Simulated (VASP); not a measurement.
# MnO (rock salt type) (Fm-3m) in VASP: a series of runs

Runs on MnO (rock salt type). Level: PBE. Tasks: single point.

Program: VASP 6.6.1. These are calculated values, not measurements. Logs are shortened: lines on timing, memory, paths and dates and some standing lists are left out, and cuts for length are marked.

**1. The cell of the first run**

It takes space group Fm-3m (No. 225, cubic). Conventional cell: a = 4.132 Å, b = 4.132 Å, c = 4.132 Å, α = 90.00°, β = 90.00°, γ = 90.00°. Mn (site symmetry m-3m) has 6 O at 2.07 Å within 2.7 Å. O (site symmetry m-3m) has 6 Mn at 2.07 Å within 2.7 Å.

**2. Single point, PBE**

File INCAR:

```
SYSTEM = MnO
ALGO = Normal
EDIFF = 1E-6
ENCUT = 520
GGA = PE
ISIF = 2
ISMEAR = -1
LASPH = .True.
LCHARG = .True.
LELF = .True.
LREAL = .False.
LVHAR = .True.
LWAVE = .False.
NBANDS = 16
NELM = 80
PREC = Accurate
SIGMA = 0.06122561905347299
```

File KPOINTS:

```
k-points
0
Gamma
  23 23 23
  0 0 0
```

File POSCAR:

```
MnO
1.0
    0.0000000000      2.0660625431      2.0660625431
    2.0660625431      0.0000000000      2.0660625431
    2.0660625431      2.0660625431      0.0000000000
Mn O
1 1
Direct
    0.0000000000      0.0000000000      0.0000000000
    0.5000000000      0.5000000000      0.5000000000
```

Potentials or basis: VASP PAW PBE potentials, release 64 (Mn_pv, O).

Command:

```
$ cat potpaw_PBE.64/Mn_pv/POTCAR potpaw_PBE.64/O/POTCAR > POTCAR
$ mpirun -np 1 vasp_std > vasp.out
```

OUTCAR:

```text
SYSTEM = MnO
   EDIFF = 1E-6
   ENCUT = 520
   GGA = PE
   ISIF = 2
   ISMEAR = -1
   LASPH = .True.
   LREAL = .False.
   NELM = 80
   PREC = Accurate

 ion  position               nearest neighbor table
   1  0.000  0.000  0.000-   2 2.07   2 2.07   2 2.07   2 2.07   2 2.07   2 2.07
   2  0.500  0.500  0.500-   1 2.07   1 2.07   1 2.07   1 2.07   1 2.07   1 2.07

  LATTYP: Found a face centered cubic cell.
 ALAT       =     4.1321250862

  Lattice vectors:

 A1 = (   0.0000000000,   2.0660625431,   2.0660625431)
 A2 = (   2.0660625431,   0.0000000000,   2.0660625431)
 A3 = (   2.0660625431,   2.0660625431,   0.0000000000)

Analysis of symmetry for initial positions (statically):
=====================================================================
 Subroutine PRICEL returns:
 Original cell was already a primitive cell.

 Routine SETGRP: Setting up the symmetry group for a
 face centered cubic supercell.

 Subroutine GETGRP returns: Found 48 space group operations
 (whereof 48 operations were pure point group operations)
 out of a pool of 48 trial point group operations.

The static configuration has the point symmetry O_h .

Analysis of symmetry for dynamics (positions and initial velocities):
=====================================================================
 Subroutine PRICEL returns:
 Original cell was already a primitive cell.

 Routine SETGRP: Setting up the symmetry group for a
 face centered cubic supercell.

 Subroutine GETGRP returns: Found 48 space group operations
 (whereof 48 operations were pure point group operations)
 out of a pool of 48 trial point group operations.

The dynamic configuration has the point symmetry O_h .

 Subroutine INISYM returns: Found 48 space group operations
 (whereof 48 operations are pure point group operations),
 and found     1 'primitive' translations

----------------------------------------------------------------------------------------

                                     Primitive cell

  volume of cell :      17.6384

  direct lattice vectors                    reciprocal lattice vectors
     0.000000000  2.066062543  2.066062543    -0.242006227  0.242006227  0.242006227
     2.066062543  0.000000000  2.066062543     0.242006227 -0.242006227  0.242006227
     2.066062543  2.066062543  0.000000000     0.242006227  0.242006227 -0.242006227

  length of vectors
     2.921853669  2.921853669  2.921853669     0.419167080  0.419167080  0.419167080

  position of ions in fractional coordinates (direct lattice)
     0.000000000  0.000000000  0.000000000
     0.500000000  0.500000000  0.500000000

  ion indices of the primitive-cell ions
   primitive index   ion index
                 1           1
                 2           2

----------------------------------------------------------------------------------------

 KPOINTS: k-points

Automatic generation of k-mesh.
 Grid dimensions read from file:
 generate k-points for:   23   23   23

 Generating k-lattice:

  Cartesian coordinates                     Fractional coordinates (reciprocal lattice)
    -0.010522010  0.010522010  0.010522010     0.043478261  0.000000000  0.000000000
     0.010522010 -0.010522010  0.010522010     0.000000000  0.043478261  0.000000000
     0.010522010  0.010522010 -0.010522010     0.000000000  0.000000000  0.043478261

  Length of vectors
     0.018224656  0.018224656  0.018224656

  Shift w.r.t. Gamma in fractional coordinates (k-lattice)
     0.000000000  0.000000000  0.000000000

 Subroutine IBZKPT returns following result:
 ===========================================

 Found    364 irreducible k-points:

 Following reciprocal coordinates:
            Coordinates               Weight
  0.000000  0.000000  0.000000      1.000000
  0.043478  0.000000  0.000000      8.000000
  0.086957  0.000000  0.000000      8.000000
  0.130435  0.000000  0.000000      8.000000
  0.173913  0.000000  0.000000      8.000000
  0.217391  0.000000  0.000000      8.000000
[... 16 lines left out ...]
  0.478261  0.043478  0.000000     24.000000
 -0.478261  0.043478  0.000000     24.000000
 [... further k-points ...]
   k-points           NKPTS =    364   k-points in BZ     NKDIM =    364   number of bands    NBANDS=     16
   number of dos      NEDOS =    301   number of ions     NIONS =      2
   total plane-waves  NPLWV =  13824
   dimension x,y,z NGX =    24 NGY =   24 NGZ =   24
   dimension x,y,z NGXF=    48 NGYF=   48 NGZF=   48
   ions per type =               1   1
   NGX,Y,Z   is equivalent  to a cutoff of  13.66, 13.66, 13.66 a.u.
   NGXF,Y,Z  is equivalent  to a cutoff of  27.31, 27.31, 27.31 a.u.
 SYSTEM =  MnO
   PREC   = accura    normal or accurate (medium, high low for compatibility)
   ISTART =      0    job   : 0-new  1-cont  2-samecut
   ICHARG =      2    charge: 1-file 2-atom 10-const
   ISPIN  =      1    spin polarized calculation?
   LNONCOLLINEAR =      F non collinear calculations
   LSORBIT =      F    spin-orbit coupling
   LASPH  =      T    aspherical Exc in radial PAW
   ENCUT  =  520.0 eV  38.22 Ry    6.18 a.u.   5.43  5.43  5.43*2*pi/ulx,y,z
   NELM   =     80;   NELMIN=  2; NELMDL= -5     # of ELM steps
   EDIFF  = 0.1E-05   stopping-criterion for ELM
   LREAL  =      F    real-space projection
   EDIFFG = 0.1E-04   stopping-criterion for IOM
   NSW    =      0    number of steps for IOM
   IBRION =     -1    ionic relax: 0-MD 1-quasi-New 2-CG
   NFREE  =      0    steps in history (QN), initial steepest desc. (CG)
   ISIF   =      2    stress and relaxation
   ISYM   =      2    0-nonsym 1-usesym 2-fastsym
   POTIM  = 0.5000    time-step for ionic-motion
   TEBEG  =    0.0;   TEEND  =   0.0 temperature during run
   PSTRESS=    0.0 pullay stress
   NELECT =      19.0000    total number of electrons
   NUPDOWN=      -1.0000    fix difference up-down
   EMIN   =  10.00;   EMAX   =-10.00  energy-range for DOS
   EFERMI =   0.00;   METHOD = LEGACY
   ISMEAR =    -1;   SIGMA  =   0.06  broadening in eV -4-tet -1-fermi 0-gaus
   EFERMI_NEDOS =   21; number of points for ismear=-14 and -15
   IALGO  =     38    algorithm
   IMIX   =      4    mixing-type and parameters
     AMIX     =   0.40;   BMIX     =  1.00
     AMIX_MAG =   1.60;   BMIX_MAG =  1.00
  volume/ion in A,a.u.               =       8.82        59.52
  Fermi-wavevector in a.u.,A,eV,Ry     =   1.678183  3.171305 38.318049  2.816297
  Thomas-Fermi vector in A             =   2.762317
   LORBIT       =      0    0 simple, 1 ext, 2 COOP (PROOUT), +10 PAW based schemes
   GGA     = PE    functional components
   LHFCALC =     F    Hartree Fock is set to
   AEXX    =    0.0000 exact exchange contribution
   IVDW    =     0    specifies the selected vdW correction
   LEPSILON=     F    determine dielectric tensor
   LRPA    =     F    only Hartree local field effects (RPA)
 non-spin polarized calculation
  energy-cutoff  :      520.00
  volume of cell :       17.64
 maximum number of plane-waves:       531
 NGX is ok and might be reduce to    24
   NGX = 11   NGY = 11   NGZ = 11

 number of electron      19.0000011 magnetization

 Free energy of the ion-electron system (eV)
  ---------------------------------------------------
  ext. energy  EPLUGINS =         0.00000000
  ---------------------------------------------------
  free energy    TOTEN  =       -14.87556867 eV

  energy without entropy =      -14.80858274  energy(sigma->0) =      -14.84207571

 E-fermi :  10.0159     XC(G=0): -13.2928

 val. band max:       10.0155944404   @ k =  -0.4783   0.1304   0.0000
 cond. band min:      10.0160563789   @ k =  -0.4783   0.2609   0.0000
 fundamental gap:      0.0004619386
 Fermi energy:        10.0158619176

 k-point     1 :       0.0000    0.0000    0.0000
  band No.  band energies     occupation
      1     -38.2390      2.00000
      2     -38.2390      2.00000
      3     -38.2390      2.00000
      4     -12.0682      2.00000
      5       5.3161      2.00000
      6       5.3161      2.00000
[... 8 lines left out ...]
     15      29.3591      0.00000
     16      29.3591      0.00000

 k-point     2 :       0.0435    0.0000    0.0000
  band No.  band energies     occupation
      1     -38.2423      2.00000
      2     -38.2393      2.00000
      3     -38.2393      2.00000
      4     -12.0442      2.00000
      5       5.1659      2.00000
      6       5.2405      2.00000
[... 8 lines left out ...]
     15      29.3157      0.00000
     16      29.3157      0.00000

 k-point     3 :       0.0870    0.0000    0.0000
  band No.  band energies     occupation
      1     -38.2520      2.00000
      2     -38.2404      2.00000
      3     -38.2404      2.00000
      4     -11.9747      2.00000
      5       4.7645      2.00000
      6       5.0373      2.00000
[... 8 lines left out ...]
     15      29.1620      0.00000
     16      29.1620      0.00000

 k-point     4 :       0.1304    0.0000    0.0000
  band No.  band energies     occupation
      1     -38.2674      2.00000
      2     -38.2421      2.00000
      3     -38.2421      2.00000
      4     -11.8627      2.00000
      5       4.2077      2.00000
      6       4.7563      2.00000
[... 8 lines left out ...]
     15      28.8461      0.00000
     16      28.8461      0.00000

 k-point     5 :       0.1739    0.0000    0.0000
  band No.  band energies     occupation
      1     -38.2872      2.00000
      2     -38.2443      2.00000
      3     -38.2443      2.00000
      4     -11.7143      2.00000
      5       3.5763      2.00000
      6       4.4428      2.00000
[... 8 lines left out ...]
     15      28.3363      0.00000
     16      28.3363      0.00000

 k-point     6 :       0.2174    0.0000    0.0000
  band No.  band energies     occupation
      1     -38.3100      2.00000
      2     -38.2468      2.00000
      3     -38.2468      2.00000
      4     -11.5374      2.00000
      5       2.9264      2.00000
      6       4.1289      2.00000
[... 8 lines left out ...]
     15      27.6738      0.00000
     16      27.6738      0.00000

 k-point     7 :       0.2609    0.0000    0.0000
  band No.  band energies     occupation
      1     -38.3340      2.00000
      2     -38.2495      2.00000
      3     -38.2494      2.00000
      4     -11.3430      2.00000
      5       2.2976      2.00000
      6       3.8353      2.00000
[... 8 lines left out ...]
     15      26.9453      0.00000
     16      26.9454      0.00000

 k-point     8 :       0.3043    0.0000    0.0000
  band No.  band energies     occupation
      1     -38.3575      2.00000
      2     -38.2521      2.00000
      3     -38.2521      2.00000
      4     -11.1441      2.00000
      5       1.7204      2.00000
      6       3.5758      2.00000
[... 8 lines left out ...]
     15      26.2316      0.00000
     16      26.2317      0.00000

 k-point     9 :       0.3478    0.0000    0.0000
  band No.  band energies     occupation
      1     -38.3787      2.00000
      2     -38.2544      2.00000
      3     -38.2544      2.00000
      4     -10.9558      2.00000
      5       1.2207      2.00000
      6       3.3595      2.00000
[... 8 lines left out ...]
     15      25.5922      0.00000
     16      25.5922      0.00000
[... 172 lines left out ...]
 k-point    19 :       0.3043    0.0435    0.0000
  band No.  band energies     occupation
      1     -38.3496      2.00000
      2     -38.2541      2.00000
      3     -38.2508      2.00000
      4     -11.2009      2.00000
      5       1.8951      2.00000
      6       3.5879      2.00000
[... 8 lines left out ...]
     15      26.3177      0.00000
     16      26.3593      0.00000

 k-point    20 :       0.3478    0.0435    0.0000
  band No.  band energies     occupation
      1     -38.3714      2.00000
      2     -38.2563      2.00000
      3     -38.2536      2.00000
      4     -11.0103      2.00000
      5       1.3844      2.00000
      6       3.3633      2.00000
[... 8 lines left out ...]
     15      25.6754      0.00000
     16      25.7144      0.00000

 k-point    21 :       0.3913    0.0435    0.0000
  band No.  band energies     occupation
      1     -38.3900      2.00000
      2     -38.2580      2.00000
      3     -38.2562      2.00000
      4     -10.8409      2.00000
      5       0.9619      2.00000
      6       3.1897      2.00000
[... 8 lines left out ...]
     15      25.1013      0.00000
     16      25.2019      0.00000

 k-point    22 :       0.4348    0.0435    0.0000
  band No.  band energies     occupation
      1     -38.4039      2.00000
      2     -38.2591      2.00000
      3     -38.2583      2.00000
      4     -10.7085      2.00000
      5       0.6492      2.00000
      6       3.0707      2.00000
[... 8 lines left out ...]
     15      24.6708      0.00000
     16      24.8187      0.00000

 k-point    23 :       0.4783    0.0435    0.0000
  band No.  band energies     occupation
      1     -38.4122      2.00000
      2     -38.2599      2.00000
      3     -38.2594      2.00000
      4     -10.6271      2.00000
      5       0.4637      2.00000
      6       3.0085      2.00000
[... 8 lines left out ...]
     15      24.4080      0.00000
     16      24.5954      0.00000

 k-point    24 :      -0.4783    0.0435    0.0000
  band No.  band energies     occupation
      1     -38.4143      2.00000
      2     -38.2608      2.00000
      3     -38.2590      2.00000
      4     -10.6059      2.00000
      5       0.4163      2.00000
      6       3.0041      2.00000
[... 8 lines left out ...]
     15      24.3260      0.00000
     16      24.5530      0.00000

 [... further k-points ...]

------------------------ aborting loop because EDIFF is reached ----------------------------------------

  FORCE on cell =-STRESS in cart. coord.  units (eV):
  Direction    XX          YY          ZZ          XY          YZ          ZX
  --------------------------------------------------------------------------------------
  -------------------------------------------------------------------------------------
  Total       -0.4180322     -0.4180322     -0.4180322      0.0000000      0.0000000     -0.0000000
  in kB      -37.9716884    -37.9716884    -37.9716884      0.0000000      0.0000000     -0.0000000
  external PRESSURE =     -37.9716884 kB  Pullay stress =       0.0000000 kB

 VOLUME and BASIS-vectors are now :
 -----------------------------------------------------------------------------
  energy-cutoff  :      520.00
  volume of cell :       17.64
      direct lattice vectors                 reciprocal lattice vectors
     0.000000000  2.066062543  2.066062543    -0.242006227  0.242006227  0.242006227
     2.066062543  0.000000000  2.066062543     0.242006227 -0.242006227  0.242006227
     2.066062543  2.066062543  0.000000000     0.242006227  0.242006227 -0.242006227

 POSITION                                       TOTAL-FORCE (eV/Angst)
 -----------------------------------------------------------------------------------
      0.00000      0.00000      0.00000        -0.000000     -0.000000     -0.000000
      2.06606      2.06606      2.06606         0.000000      0.000000      0.000000
 -----------------------------------------------------------------------------------
    total drift:                                0.000000     -0.000000     -0.000000

  FREE ENERGIE OF THE ION-ELECTRON SYSTEM (eV)
  ---------------------------------------------------
  free  energy   TOTEN  =       -14.8755686709 eV

  energy  without entropy=      -14.8085827410  energy(sigma->0) =      -14.84207571
```

Wall time 2.8 min (1 thread of Intel Xeon 8259CL, shared host); peak memory 0.23 GiB.

What came out:

| Item | Value |
| --- | --- |
| Free energy | -14.8756 eV |
| Pressure | -3.8 GPa |
| Band gap on the k mesh | zero (an odd number of electrons rules out a gap without spin polarisation) |

Caveat: the cell stands under tension; an odd number of electrons without spin polarisation forces a metal; a magnetic or distorted state may lie lower; the run has no spin polarisation; semilocal functionals often make such compounds metallic where correlation or magnetic order opens a gap, which also shifts bond lengths. With open d or f shells a metallic result of PBE can be an artefact of self-interaction; +U or a hybrid may open a gap.

(Part 1 of 2 ends here.)
